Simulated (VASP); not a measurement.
Here is a VASP 6.6.1 calculation.

File INCAR:

```
SYSTEM = TiN
PREC = Accurate
ENCUT = 600
EDIFF = 1E-6
ISMEAR = 0
SIGMA = 0.1
LREAL = .False.
LASPH = .True.
NELM = 120
ALGO = Normal
ISIF = 2
LWAVE = .False.
LCHARG = .True.
GGA = PE
IVDW = 12
LELF = .True.
LVHAR = .True.
NBANDS = 16
GGA_COMPAT = .False.
```

Contents of KPOINTS:

```
regular mesh
0
Gamma
  8 8 8
  0 0 0
```

POSCAR

```
TiN
1.0
    0.0000000000      2.1050000000      2.1050000000
    2.1050000000      0.0000000000      2.1050000000
    2.1050000000      2.1050000000      0.0000000000
Ti N
1 1
Direct
    0.0000000000      0.0000000000      0.0000000000
    0.5000000000      0.5000000000      0.5000000000
```

Potentials or basis: VASP PAW PBE potentials, release 64 (Ti_sv, N).

Run with:

```console
$ cat potpaw_PBE.64/Ti_sv/POTCAR potpaw_PBE.64/N/POTCAR > POTCAR
$ mpirun -np 1 vasp_std > vasp.out
```

(1) What does it give for the dispersion energy per atom?

(2) Predict the band gap on the k mesh.

(3) Estimate the pressure.

Answers

(1) -0.479 eV.

(2) zero (an odd number of electrons rules out a gap without spin polarisation).

(3) -0.4 GPa.

Caveat: an odd number of electrons without spin polarisation forces a metal; a magnetic or distorted state may lie lower.

The PBE+D3(BJ) single point behind this (2 atoms in its input) took 8.3 s (wall time) on one MPI rank of Intel Xeon 8481C. The host was shared with other jobs, which can slow a run.
